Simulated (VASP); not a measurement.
Crystal: MgSe.

```xyz
2
Lattice="0.0000 2.9689 2.9689 2.9689 0.0000 2.9689 2.9689 2.9689 0.0000" Properties=species:S:1:pos:R:3 pbc="T T T"
Mg    0.0000    0.0000    0.0000
Se    1.4845    1.4845    1.4845
```

Program: VASP 6.6.1. Alike in all runs: task single point; potentials or basis VASP PAW PBE potentials, release 64 (Mg, Se); cell as given; cutoff (eV) 600.

Problem. Order these runs on this cell by their pressure, lowest first.
A. level revPBE; spin collinear, zero start; k mesh 3 × 3 × 3; smearing gaussian 0.1 eV
B. level PBE; spin off; k mesh 4 × 4 × 4; smearing fermi-dirac 0.051704 eV
C. level PBE+D4; spin off; k mesh 4 × 4 × 4; smearing gaussian 0.1 eV

Solution. C (-0.2 GPa), B (1.4 GPa), A (3.0 GPa).

Caveats: all runs use coarse meshes; the PAW data sets were made with another functional, which shifts forces and pressure a little (some runs).

Wall time of the runs with 2 atoms in the input: PBE+D4 single point, 9.3 s; revPBE single point, 17 s; PBE single point, 84 s. They ran on one MPI rank of AMD EPYC 7R13 (Zen 3). Each time covers all that its run computed. The hosts were shared, so the times are rough.
